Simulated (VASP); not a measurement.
# HfIn2Se5 (P3m1) in VASP: further runs, part 2 of 2

VASP 6.6.1. Earlier steps stand in the parts before.

## Step 3: Single point, PBE

File INCAR:

```
PREC = Accurate ; ENCUT = 520
EDIFF = 1E-7 ; ISMEAR = 0
SIGMA = 0.02 ; LREAL = False
LASPH = True ; NELM = 80
ALGO = Normal ; ISIF = 2
LWAVE = False ; LCHARG = False
GGA = PE ; NBANDS = 43
```

File KPOINTS:

```
Automatic mesh
0
Gamma
  12 12 2
```

File POSCAR:

```
HfIn2Se5
1.0
    3.9667887738      0.0000000000      0.0000000000
   -1.9833943869      3.4353398495      0.0000000000
    0.0000000000      0.0000000000     17.7590275983
Hf In Se
1 2 5
Direct
    0.0000000000      0.0000000000      1.0002305878
    0.6666666667      0.3333333333      0.6208664940
    0.3333333333      0.6666666667      0.3811156864
    0.0000000000      0.0000000000      0.6947811351
    0.6666666667      0.3333333333      0.4775633043
    0.0000000000      0.0000000000      0.3030545226
    0.3333333333      0.6666666667      0.0834442760
    0.6666666667      0.3333333333      0.9159439937
```

Potentials or basis: VASP PAW PBE potentials, release 64 (Hf_pv, In_d, Se).

Command:

```
cat potpaw_PBE.64/Hf_pv/POTCAR potpaw_PBE.64/In_d/POTCAR potpaw_PBE.64/Se/POTCAR > POTCAR
mpirun -np 1 vasp_std > vasp.out
```

OUTCAR:

```text
PREC = Accurate
   ENCUT = 520
   EDIFF = 1E-7
   ISMEAR = 0
   LREAL = False
   LASPH = True
   NELM = 80
   ISIF = 2
   GGA = PE

 ion  position               nearest neighbor table
   1  0.000  0.000  0.000-   7 2.73   7 2.73   7 2.73   8 2.74   8 2.74   8 2.74
   2  0.667  0.333  0.621-   5 2.54   4 2.64   4 2.64   4 2.64
   3  0.333  0.667  0.381-   6 2.68   6 2.68   6 2.68   5 2.86   5 2.86   5 2.86
   4  0.000  0.000  0.695-   2 2.64   2 2.64   2 2.64
   5  0.667  0.333  0.478-   2 2.54   3 2.86   3 2.86   3 2.86
   6  0.000  0.000  0.303-   3 2.68   3 2.68   3 2.68
   7  0.333  0.667  0.083-   1 2.73   1 2.73   1 2.73
   8  0.667  0.333  0.916-   1 2.74   1 2.74   1 2.74

  LATTYP: Found a hexagonal cell.
 ALAT       =     3.9667887738
 C/A-ratio  =     4.4769279664

  Lattice vectors:

 A1 = (   3.9667887738,   0.0000000000,   0.0000000000)
 A2 = (  -1.9833943869,   3.4353398495,   0.0000000000)
 A3 = (   0.0000000000,   0.0000000000,  17.7590275983)

Analysis of symmetry for initial positions (statically):
=====================================================================
 Subroutine PRICEL returns:
 Original cell was already a primitive cell.

 Routine SETGRP: Setting up the symmetry group for a
 hexagonal supercell.

 Subroutine GETGRP returns: Found  6 space group operations
 (whereof  6 operations were pure point group operations)
 out of a pool of 24 trial point group operations.

The static configuration has the point symmetry C_3v.

Analysis of symmetry for dynamics (positions and initial velocities):
=====================================================================
 Subroutine PRICEL returns:
 Original cell was already a primitive cell.

 Routine SETGRP: Setting up the symmetry group for a
 hexagonal supercell.

 Subroutine GETGRP returns: Found  6 space group operations
 (whereof  6 operations were pure point group operations)
 out of a pool of 24 trial point group operations.

The dynamic configuration has the point symmetry C_3v.

 Subroutine INISYM returns: Found  6 space group operations
 (whereof  6 operations are pure point group operations),
 and found     1 'primitive' translations

----------------------------------------------------------------------------------------

                                     Primitive cell

  volume of cell :     242.0070

  direct lattice vectors                    reciprocal lattice vectors
     3.966788774  0.000000000  0.000000000     0.252093080  0.145546008  0.000000000
    -1.983394387  3.435339850  0.000000000     0.000000000  0.291092015  0.000000000
     0.000000000  0.000000000 17.759027598     0.000000000  0.000000000  0.056309389

  length of vectors
     3.966788774  3.966788774 17.759027598     0.291092015  0.291092015  0.056309389

  position of ions in fractional coordinates (direct lattice)
     0.000000000  0.000000000  0.000230588
     0.666666667  0.333333333  0.620866494
     0.333333333  0.666666667  0.381115686
     0.000000000  0.000000000  0.694781135
     0.666666667  0.333333333  0.477563304
[... 44 lines left out ...]
  0.083333 -0.000000  0.000000      6.000000
  0.166667  0.000000  0.000000      6.000000
  0.250000  0.000000  0.000000      6.000000
  0.333333 -0.000000  0.000000      6.000000
  0.416667  0.000000  0.000000      6.000000
[... 16 lines left out ...]
  0.250000  0.000000  0.500000      6.000000
  0.333333 -0.000000  0.500000      6.000000
 [... further k-points ...]
   k-points           NKPTS =     38   k-points in BZ     NKDIM =     38   number of bands    NBANDS=     43
   number of dos      NEDOS =    301   number of ions     NIONS =      8
   total plane-waves  NPLWV = 126000
   dimension x,y,z NGX =    30 NGY =   30 NGZ =  140
   dimension x,y,z NGXF=    60 NGYF=   60 NGZF=  280
   ions per type =               1   2   5
   NGX,Y,Z   is equivalent  to a cutoff of  12.57, 12.57, 13.11 a.u.
   NGXF,Y,Z  is equivalent  to a cutoff of  25.15, 25.15, 26.21 a.u.
 SYSTEM =  unknown system
   PREC   = accura    normal or accurate (medium, high low for compatibility)
   ISTART =      0    job   : 0-new  1-cont  2-samecut
   ICHARG =      2    charge: 1-file 2-atom 10-const
   ISPIN  =      1    spin polarized calculation?
   LNONCOLLINEAR =      F non collinear calculations
   LSORBIT =      F    spin-orbit coupling
   LASPH  =      T    aspherical Exc in radial PAW
   ENCUT  =  520.0 eV  38.22 Ry    6.18 a.u.   7.38  7.38 33.02*2*pi/ulx,y,z
   NELM   =     80;   NELMIN=  2; NELMDL= -5     # of ELM steps
   EDIFF  = 0.1E-06   stopping-criterion for ELM
   LREAL  =      F    real-space projection
   EDIFFG = 0.1E-05   stopping-criterion for IOM
   NSW    =      0    number of steps for IOM
   IBRION =     -1    ionic relax: 0-MD 1-quasi-New 2-CG
   NFREE  =      0    steps in history (QN), initial steepest desc. (CG)
   ISIF   =      2    stress and relaxation
   ISYM   =      2    0-nonsym 1-usesym 2-fastsym
   POTIM  = 0.5000    time-step for ionic-motion
   TEBEG  =    0.0;   TEEND  =   0.0 temperature during run
   PSTRESS=    0.0 pullay stress
   NELECT =      66.0000    total number of electrons
   NUPDOWN=      -1.0000    fix difference up-down
   EMIN   =  10.00;   EMAX   =-10.00  energy-range for DOS
   EFERMI =   0.00;   METHOD = LEGACY
   ISMEAR =     0;   SIGMA  =   0.02  broadening in eV -4-tet -1-fermi 0-gaus
   EFERMI_NEDOS =   21; number of points for ismear=-14 and -15
   IALGO  =     38    algorithm
   IMIX   =      4    mixing-type and parameters
     AMIX     =   0.40;   BMIX     =  1.00
     AMIX_MAG =   1.60;   BMIX_MAG =  1.00
  volume/ion in A,a.u.               =      30.25       204.14
  Fermi-wavevector in a.u.,A,eV,Ry     =   1.061647  2.006222 15.335051  1.127094
  Thomas-Fermi vector in A             =   2.197070
   LORBIT       =      0    0 simple, 1 ext, 2 COOP (PROOUT), +10 PAW based schemes
   GGA     = PE    functional components
   LHFCALC =     F    Hartree Fock is set to
   AEXX    =    0.0000 exact exchange contribution
   IVDW    =     0    specifies the selected vdW correction
   LEPSILON=     F    determine dielectric tensor
   LRPA    =     F    only Hartree local field effects (RPA)
 non-spin polarized calculation
 Gauss-broadening in eV      SIGMA  =   0.02
  energy-cutoff  :      520.00
  volume of cell :      242.01
 maximum number of plane-waves:      6613
 NGX is ok and might be reduce to    30
   NGX = 15   NGY = 15   NGZ = 67

 number of electron      65.9999993 magnetization

 Free energy of the ion-electron system (eV)
  ---------------------------------------------------
  ext. energy  EPLUGINS =         0.00000000
  ---------------------------------------------------
  free energy    TOTEN  =       -38.92539428 eV

  energy without entropy =      -38.92539428  energy(sigma->0) =      -38.92539428

 E-fermi :   2.5890     XC(G=0):  -8.5490

 val. band max:        2.4708554748   @ k =   0.0833  -0.0000   0.5000
 cond. band min:       3.2117189177   @ k =   0.5000   0.0000   0.5000
 fundamental gap:      0.7408634429
 Fermi energy:         2.5889945461

 k-point     1 :       0.0000    0.0000    0.0000
  band No.  band energies     occupation
      1     -29.2595      2.00000
      2     -29.1820      2.00000
      3     -29.1820      2.00000
      4     -12.3570      2.00000
      5     -12.2357      2.00000
      6     -12.2357      2.00000
[... 1093 lines left out ...]
     42       7.2301      0.00000
     43       7.7858      0.00000

 [... further k-points ...]

------------------------ aborting loop because EDIFF is reached ----------------------------------------

  FORCE on cell =-STRESS in cart. coord.  units (eV):
  Direction    XX          YY          ZZ          XY          YZ          ZX
  --------------------------------------------------------------------------------------
  -------------------------------------------------------------------------------------
  Total       -0.1347984     -0.1347984     -0.0675758     -0.0000000      0.0000000     -0.0000000
  in kB       -0.8924159     -0.8924159     -0.4473771     -0.0000000      0.0000000     -0.0000000
  external PRESSURE =      -0.7440696 kB  Pullay stress =       0.0000000 kB

 VOLUME and BASIS-vectors are now :
 -----------------------------------------------------------------------------
  energy-cutoff  :      520.00
  volume of cell :      242.01
      direct lattice vectors                 reciprocal lattice vectors
     3.966788774  0.000000000  0.000000000     0.252093080  0.145546008  0.000000000
    -1.983394387  3.435339850  0.000000000     0.000000000  0.291092015  0.000000000
     0.000000000  0.000000000 17.759027598     0.000000000  0.000000000  0.056309389

 POSITION                                       TOTAL-FORCE (eV/Angst)
 -----------------------------------------------------------------------------------
      0.00000      0.00000      0.00410         0.000000     -0.000000      0.000911
      1.98339      1.14511     11.02599        -0.000000      0.000000      0.000735
     -0.00000      2.29023      6.76824         0.000000     -0.000000     -0.003618
      0.00000      0.00000     12.33864         0.000000      0.000000      0.013063
      1.98339      1.14511      8.48106        -0.000000     -0.000000     -0.002983
      0.00000      0.00000      5.38195        -0.000000      0.000000     -0.006647
     -0.00000      2.29023      1.48189         0.000000     -0.000000     -0.046276
      1.98339      1.14511     16.26627        -0.000000      0.000000      0.044816
 -----------------------------------------------------------------------------------
    total drift:                               -0.000000      0.000000      0.000224

  FREE ENERGIE OF THE ION-ELECTRON SYSTEM (eV)
  ---------------------------------------------------
  free  energy   TOTEN  =       -38.9253942791 eV

  energy  without entropy=      -38.9253942791  energy(sigma->0) =      -38.92539428
```

It took 9.7 min on 1 thread of Oxide Virtual Turin-like, shared host; peak memory 0.55 GiB.

What came out:

- Free energy: -38.9254 eV
- Pressure: -0.1 GPa
- Largest force: 0.046 eV/Å
- Band gap on the k mesh: 0.74 eV, indirect (least direct gap 0.93 eV)

Forces in eV/Å, atoms in the order of the input:
```
Hf   0.000  0.000  0.001
In   0.000  0.000  0.001
In   0.000  0.000 -0.004
Se   0.000  0.000  0.013
Se   0.000  0.000 -0.003
Se   0.000  0.000 -0.007
Se   0.000  0.000 -0.046
Se   0.000  0.000  0.045
```

Caveat: spin-orbit coupling is left out, which moves the levels of the heavy elements; this functional lacks dispersion, which binds the layers, so the pressure and a relaxed spacing across them are unreliable. Expect the measured gap to be larger: semilocal functionals such as PBE lack the derivative discontinuity.
